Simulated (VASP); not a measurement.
# ZnCu4 in VASP: notebook

ZnCu4 is run at these levels: LDA; tasks: single point.

Everything below comes from runs of VASP 6.6.1. Logs are shortened: lines on timing, memory, paths and dates and some standing lists are left out, and cuts for length are marked.

## (1) The cell of the first run

The cell holds a slab with vacuum, 5 atoms: a = 2.488 Å, b = 2.488 Å, c = 23.036 Å, α = 90.00°, β = 90.00°, γ = 90.00°.

## (2) Single point, LDA

File INCAR:

```
SYSTEM = ZnCu4
PREC = Accurate
ENCUT = 520
EDIFF = 1E-6
ISMEAR = -1
SIGMA = 0.1
LREAL = .FALSE.
LASPH = .TRUE.
NELM = 80
ALGO = Normal
ISIF = 2
LWAVE = .FALSE.
LCHARG = .FALSE.
LDIPOL = .TRUE.
IDIPOL = 3
DIPOL = 0.5 0.5 0.500
GGA = CA
NBANDS = 36
```

File KPOINTS:

```
Automatic mesh
0
G
  13 13 1
  0 0 0
```

File POSCAR:

```
ZnCu4
1.0
    2.4876687211      0.0000000000      0.0000000000
    0.0000000000      2.4876687211      0.0000000000
    0.0000000000      0.0000000000     23.0362000000
Zn Cu
1 4
Direct
    0.0000000000      0.0000000000      0.3493743142
    0.5000000000      0.5000000000      0.4233152411
    0.0000000000      0.0000000000      0.4999999994
    0.5000000000      0.5000000000      0.5766847585
    0.0000000000      0.0000000000      0.6506256868
```

Potentials or basis: VASP PAW LDA potentials, release 64 (Zn, Cu).

Command:

```sh
$ cat potpaw_LDA.64/Zn/POTCAR potpaw_LDA.64/Cu/POTCAR > POTCAR
$ mpirun -np 1 vasp_std > vasp.out
```

OUTCAR:

```text
SYSTEM = ZnCu4
   PREC = Accurate
   ENCUT = 520
   EDIFF = 1E-6
   ISMEAR = -1
   LREAL = .FALSE.
   LASPH = .TRUE.
   NELM = 80
   ISIF = 2
   GGA = CA

 ion  position               nearest neighbor table
   1  0.000  0.000  0.349-   2 2.45   2 2.45   2 2.45   2 2.45
   2  0.500  0.500  0.423-   1 2.45   1 2.45   1 2.45   1 2.45   3 2.49   3 2.49   3 2.49   3 2.49

   3  0.000  0.000  0.500-   2 2.49   2 2.49   2 2.49   2 2.49   4 2.49   4 2.49   4 2.49   4 2.49

   4  0.500  0.500  0.577-   5 2.45   5 2.45   5 2.45   5 2.45   3 2.49   3 2.49   3 2.49   3 2.49

   5  0.000  0.000  0.651-   4 2.45   4 2.45   4 2.45   4 2.45

  LATTYP: Found a simple tetragonal cell.
 ALAT       =     2.4876687211
 C/A-ratio  =     9.2601558257

  Lattice vectors:

 A1 = (   2.4876687211,   0.0000000000,   0.0000000000)
 A2 = (   0.0000000000,   2.4876687211,   0.0000000000)
 A3 = (   0.0000000000,   0.0000000000,  23.0362000000)

Analysis of symmetry for initial positions (statically):
=====================================================================
 Subroutine PRICEL returns:
 Original cell was already a primitive cell.

 Routine SETGRP: Setting up the symmetry group for a
 simple tetragonal supercell.

 Subroutine GETGRP returns: Found  8 space group operations
 (whereof  8 operations were pure point group operations)
 out of a pool of 16 trial point group operations.

The static configuration has the point symmetry C_4v.

Analysis of symmetry for dynamics (positions and initial velocities):
=====================================================================
 Subroutine PRICEL returns:
 Original cell was already a primitive cell.

 Routine SETGRP: Setting up the symmetry group for a
 simple tetragonal supercell.

 Subroutine GETGRP returns: Found  8 space group operations
 (whereof  8 operations were pure point group operations)
 out of a pool of 16 trial point group operations.

The dynamic configuration has the point symmetry C_4v.

 Subroutine INISYM returns: Found  8 space group operations
 (whereof  8 operations are pure point group operations),
 and found     1 'primitive' translations

----------------------------------------------------------------------------------------

                                     Primitive cell

  volume of cell :     142.5594

  direct lattice vectors                    reciprocal lattice vectors
     2.487668721  0.000000000  0.000000000     0.401982785  0.000000000  0.000000000
     0.000000000  2.487668721  0.000000000     0.000000000  0.401982785  0.000000000
     0.000000000  0.000000000 23.036200000     0.000000000  0.000000000  0.043409937

  length of vectors
     2.487668721  2.487668721 23.036200000     0.401982785  0.401982785  0.043409937

  position of ions in fractional coordinates (direct lattice)
     0.000000000  0.000000000  0.349374314
     0.500000000  0.500000000  0.423315241
     0.000000000  0.000000000  0.499999999
     0.500000000  0.500000000  0.576684759
     0.000000000  0.000000000  0.650625687

  ion indices of the primitive-cell ions
   primitive index   ion index
                 1           1
                 2           2
                 3           3
                 4           4
                 5           5

----------------------------------------------------------------------------------------

 KPOINTS: Automatic mesh

Automatic generation of k-mesh.
 Grid dimensions read from file:
 generate k-points for:   13   13    1

 Generating k-lattice:

  Cartesian coordinates                     Fractional coordinates (reciprocal lattice)
     0.030921753  0.000000000  0.000000000     0.076923077  0.000000000  0.000000000
     0.000000000  0.030921753  0.000000000     0.000000000  0.076923077  0.000000000
     0.000000000  0.000000000  0.043409937     0.000000000  0.000000000  1.000000000

  Length of vectors
     0.030921753  0.030921753  0.043409937

  Shift w.r.t. Gamma in fractional coordinates (k-lattice)
     0.000000000  0.000000000  0.000000000

 Subroutine IBZKPT returns following result:
 ===========================================

 Found     28 irreducible k-points:

 Following reciprocal coordinates:
            Coordinates               Weight
  0.000000  0.000000  0.000000      1.000000
  0.076923  0.000000  0.000000      4.000000
  0.153846  0.000000  0.000000      4.000000
  0.230769  0.000000  0.000000      4.000000
  0.307692  0.000000  0.000000      4.000000
  0.384615  0.000000  0.000000      4.000000
[... 16 lines left out ...]
  0.307692  0.307692  0.000000      4.000000
  0.384615  0.307692  0.000000      8.000000
 [... further k-points ...]
   k-points           NKPTS =     28   k-points in BZ     NKDIM =     28   number of bands    NBANDS=     36
   number of dos      NEDOS =    301   number of ions     NIONS =      5
   total plane-waves  NPLWV =  72000
   dimension x,y,z NGX =    20 NGY =   20 NGZ =  180
   dimension x,y,z NGXF=    40 NGYF=   40 NGZF=  360
   ions per type =               1   4
   NGX,Y,Z   is equivalent  to a cutoff of  13.37, 13.37, 12.99 a.u.
   NGXF,Y,Z  is equivalent  to a cutoff of  26.73, 26.73, 25.98 a.u.
 SYSTEM =  ZnCu4
   PREC   = accura    normal or accurate (medium, high low for compatibility)
   ISTART =      0    job   : 0-new  1-cont  2-samecut
   ICHARG =      2    charge: 1-file 2-atom 10-const
   ISPIN  =      1    spin polarized calculation?
   LNONCOLLINEAR =      F non collinear calculations
   LSORBIT =      F    spin-orbit coupling
   LASPH  =      T    aspherical Exc in radial PAW
   ENCUT  =  520.0 eV  38.22 Ry    6.18 a.u.   4.63  4.63 42.83*2*pi/ulx,y,z
   NELM   =     80;   NELMIN=  2; NELMDL= -5     # of ELM steps
   EDIFF  = 0.1E-05   stopping-criterion for ELM
   LREAL  =      F    real-space projection
   EDIFFG = 0.1E-04   stopping-criterion for IOM
   NSW    =      0    number of steps for IOM
   IBRION =     -1    ionic relax: 0-MD 1-quasi-New 2-CG
   NFREE  =      0    steps in history (QN), initial steepest desc. (CG)
   ISIF   =      2    stress and relaxation
   ISYM   =      2    0-nonsym 1-usesym 2-fastsym
   POTIM  = 0.5000    time-step for ionic-motion
   TEBEG  =    0.0;   TEEND  =   0.0 temperature during run
   PSTRESS=    0.0 pullay stress
   NELECT =      56.0000    total number of electrons
   NUPDOWN=      -1.0000    fix difference up-down
   EMIN   =  10.00;   EMAX   =-10.00  energy-range for DOS
   EFERMI =   0.00;   METHOD = LEGACY
   ISMEAR =    -1;   SIGMA  =   0.10  broadening in eV -4-tet -1-fermi 0-gaus
   EFERMI_NEDOS =   21; number of points for ismear=-14 and -15
   IALGO  =     38    algorithm
   IMIX   =      4    mixing-type and parameters
     AMIX     =   0.40;   BMIX     =  1.00
     AMIX_MAG =   1.60;   BMIX_MAG =  1.00
  volume/ion in A,a.u.               =      28.51       192.41
  Fermi-wavevector in a.u.,A,eV,Ry     =   1.198962  2.265710 19.558519  1.437511
  Thomas-Fermi vector in A             =   2.334837
   LORBIT       =      0    0 simple, 1 ext, 2 COOP (PROOUT), +10 PAW based schemes
   GGA     = CA    functional components
   LHFCALC =     F    Hartree Fock is set to
   AEXX    =    0.0000 exact exchange contribution
   IVDW    =     0    specifies the selected vdW correction
   LEPSILON=     F    determine dielectric tensor
   LRPA    =     F    only Hartree local field effects (RPA)
 non-spin polarized calculation
  energy-cutoff  :      520.00
  volume of cell :      142.56
 maximum number of plane-waves:      3907
 NGX is ok and might be reduce to    20

 dipolmoment           0.000000      0.000000     -0.036816 electrons x Angstroem

 number of electron      56.0000067 magnetization

 dipolmoment           0.000000      0.000000      0.009950 electrons x Angstroem

 Free energy of the ion-electron system (eV)
  ---------------------------------------------------
  ext. energy  EPLUGINS =         0.00000000
  ---------------------------------------------------
  free energy    TOTEN  =       -19.53572770 eV

  energy without entropy =      -19.48520522  energy(sigma->0) =      -19.51046646

 E-fermi :   0.1295     XC(G=0):  -6.1221

 val. band max:        0.1238328327   @ k =   0.3077   0.3077   0.0000
 cond. band min:       0.1540075804   @ k =   0.1538   0.0000   0.0000
 fundamental gap:      0.0301747477
 Fermi energy:         0.1295107529

 k-point     1 :       0.0000    0.0000    0.0000
  band No.  band energies     occupation
      1     -10.2682      2.00000
      2      -9.0557      2.00000
      3      -8.5463      2.00000
      4      -8.2777      2.00000
      5      -7.2964      2.00000
      6      -7.2964      2.00000
[... 28 lines left out ...]
     35       6.8889      0.00000
     36       7.8235      0.00000

 k-point     2 :       0.0769    0.0000    0.0000
  band No.  band energies     occupation
      1     -10.1227      2.00000
      2      -8.9229      2.00000
      3      -8.5092      2.00000
      4      -8.2113      2.00000
      5      -7.3431      2.00000
      6      -7.2926      2.00000
[... 28 lines left out ...]
     35       7.0356      0.00000
     36       7.9431      0.00000

 k-point     3 :       0.1538    0.0000    0.0000
  band No.  band energies     occupation
      1      -9.7047      2.00000
      2      -8.6000      2.00000
      3      -8.3544      2.00000
      4      -8.0192      2.00000
      5      -7.4490      2.00000
      6      -7.2823      2.00000
[... 28 lines left out ...]
     35       7.4754      0.00000
     36       8.2808      0.00000
[... 742 lines left out ...]
 k-point    23 :       0.3077    0.3077    0.0000
  band No.  band energies     occupation
      1      -8.1887      2.00000
      2      -7.8888      2.00000
      3      -7.8252      2.00000
      4      -7.5481      2.00000
      5      -7.4152      2.00000
      6      -5.8105      2.00000
[... 28 lines left out ...]
     35       8.2494      0.00000
     36       8.7314      0.00000

 k-point    24 :       0.3846    0.3077    0.0000
  band No.  band energies     occupation
      1      -8.2710      2.00000
      2      -7.9910      2.00000
      3      -7.8301      2.00000
      4      -7.5161      2.00000
      5      -7.2278      2.00000
      6      -5.3244      2.00000
[... 28 lines left out ...]
     35       8.1609      0.00000
     36       8.9717      0.00000

 [... further k-points ...]

------------------------ aborting loop because EDIFF is reached ----------------------------------------

 vacuum level on the upper side and lower side of the slab       (xc-potential included)        -0.055        -0.331

  FORCE on cell =-STRESS in cart. coord.  units (eV):
  Direction    XX          YY          ZZ          XY          YZ          ZX
  --------------------------------------------------------------------------------------
  -------------------------------------------------------------------------------------
  Total        0.5786163      0.5786163      1.3633358      0.0000000      0.0000000      0.0000000
  in kB        6.5028739      6.5028739     15.3220715      0.0000000      0.0000000      0.0000000
  external PRESSURE =       9.4426064 kB  Pullay stress =       0.0000000 kB

 VOLUME and BASIS-vectors are now :
 -----------------------------------------------------------------------------
  energy-cutoff  :      520.00
  volume of cell :      142.56
      direct lattice vectors                 reciprocal lattice vectors
     2.487668721  0.000000000  0.000000000     0.401982785  0.000000000  0.000000000
     0.000000000  2.487668721  0.000000000     0.000000000  0.401982785  0.000000000
     0.000000000  0.000000000 23.036200000     0.000000000  0.000000000  0.043409937

 POSITION                                       TOTAL-FORCE (eV/Angst)
 -----------------------------------------------------------------------------------
      0.00000      0.00000      8.04826         0.000000     -0.000000     -0.665319
      1.24383      1.24383      9.75157         0.000000     -0.000000      0.605807
      0.00000      0.00000     11.51810         0.000000     -0.000000      0.026256
      1.24383      1.24383     13.28463        -0.000000     -0.000000     -0.022459
      0.00000      0.00000     14.98794         0.000000      0.000000      0.055715
 -----------------------------------------------------------------------------------
    total drift:                               -0.000000      0.000000      0.001698

  FREE ENERGIE OF THE ION-ELECTRON SYSTEM (eV)
  ---------------------------------------------------
  free  energy   TOTEN  =       -19.5357277027 eV

  energy  without entropy=      -19.4852052169  energy(sigma->0) =      -19.51046646

 vacuum level on the upper side and lower side of the slab         4.854         4.567
```

It took 5.4 min on 1 thread of Oxide Virtual Turin-like, shared host; peak memory 0.24 GiB.

What came out:

| Property | Result |
| --- | --- |
| Free energy | -19.5357 eV |
| Largest force | 0.665 eV/Å |
| Band gap on the k mesh | zero (bands 28 and 29 overlap by 4.26 eV) |

Forces in eV/Å, atoms in the order of the input:
```
Zn   0.000  0.000 -0.665
Cu   0.000  0.000  0.606
Cu   0.000  0.000  0.026
Cu   0.000  0.000 -0.022
Cu   0.000  0.000  0.056
```

Levels at points of the mesh, in eV from the Fermi level:
```csv
k point,band 24,band 25,band 26,band 27,band 28,band 29,band 30,band 31,band 32,band 33
"(0.00, 0.00, 0.00)",-2.26,-2.26,-2.00,-1.68,-1.68,-1.61,-0.89,0.79,4.15,4.79
```

## (3) Single point, LDA

File INCAR:

```
  ALGO = Normal
  DIPOL = 0.5 0.5 0.500
  EDIFF = 1E-6
  ENCUT = 520
  GGA = CA
  IDIPOL = 3
  ISIF = 2
  ISMEAR = -1
  LASPH = True
  LCHARG = False
  LDIPOL = True
  LREAL = False
  LWAVE = False
  NBANDS = 36
  NELM = 100
  PREC = Accurate
  SIGMA = 0.1
```

File KPOINTS:

```
k-points
0
Gamma
  13 13 1
```

POSCAR is that of step 2.

Potentials or basis: VASP PAW LDA potentials, release 64 (Zn, Cu).

Command:

```sh
$ cat potpaw_LDA.64/Zn/POTCAR potpaw_LDA.64/Cu/POTCAR > POTCAR
$ mpirun -np 1 vasp_std > vasp.out
```

It took 5.9 min on 1 thread of Oxide Virtual Turin-like, shared host; peak memory 0.25 GiB.

The run converged. Its results:

* Free energy: -19.5357 eV
* Largest force: 0.665 eV/Å
* Band gap on the k mesh: zero (bands 28 and 29 overlap by 4.26 eV)

Forces on the atoms (eV/Å):
```
Zn   0.000  0.000 -0.665
Cu   0.000  0.000  0.606
Cu   0.000  0.000  0.026
Cu   0.000  0.000 -0.022
Cu   0.000  0.000  0.056
```

Levels at points of the mesh, in eV from the Fermi level:
| k point | band 25 | band 26 | band 27 | band 28 | band 29 | band 30 | band 31 | band 32 |
| --- | --- | --- | --- | --- | --- | --- | --- | --- |
| (0.00, 0.00, 0.00) | -2.26 | -2.00 | -1.68 | -1.68 | -1.61 | -0.89 | 0.79 | 4.15 |

The gap in the log of VASP goes by the Fermi energy; the results here count the filled bands.